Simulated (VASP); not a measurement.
Write the native input for VASP 6.6.1 that does the following.

```yaml
Task: single point
Functional: PBE
Potentials_or_basis: VASP PAW PBE potentials, release 64 (V_sv)
Cutoff: 400 eV
k_mesh: 1 × 1 × 8
Occupations: fermi-dirac, width 0.1 eV
Spin: no spin polarisation
Dipole_correction: no
Further_INCAR_settings: ALGO = Normal; EDIFF = 1e-06; NBANDS = 20
```

The structure of V2 lies in POSCAR:

```
V
1.0
   10.0000000000      0.0000000000      0.0000000000
    0.0000000000     10.2000000000      0.0000000000
    0.0000000000      0.0000000000      4.6000000000
V
2
Direct
    0.5000000000      0.5000000000      0.0000000000
    0.5000000000      0.5000000000      0.4800000000
```

These files were run (other wordings do the same):

INCAR

```
SYSTEM = V
ALGO     = Normal         ! electronic algorithm
EDIFF    = 1E-6           ! SCF threshold, eV
ENCUT    = 400            ! plane-wave cutoff, eV
GGA      = PE             ! functional
GGA_COMPAT= .False.      
ISIF     = 2              ! what is computed and relaxed
ISMEAR   = -1             ! smearing method
LASPH    = .True.         ! aspherical terms in the spheres
LCHARG   = .True.         ! write CHGCAR
LELF     = .True.         ! ELF
LREAL    = .False.        ! projectors in reciprocal space
LVHAR    = .True.       
LWAVE    = .False.        ! write WAVECAR
NBANDS   = 20             ! bands
NELM     = 120            ! most SCF steps
PREC     = Accurate       ! precision mode
SIGMA    = 0.1            ! smearing width, eV
```

KPOINTS

```
k-points
0
Gamma
  1 1 8
  0 0 0
```

Potentials or basis: VASP PAW PBE potentials, release 64 (V_sv).

The run is started by

```sh
$ cat potpaw_PBE.64/V_sv/POTCAR > POTCAR
$ mpirun -np 1 vasp_std > vasp.out
```

It gave:

```
Largest force                   : 2.581 eV/Å
Gap between the frontier levels : zero (bands 13 and 14 overlap by 0.34 eV)
```

It took 43 s on 1 thread of AMD EPYC 7R13 Processor (Zen 3) (shared host), peak memory 0.32 GiB.
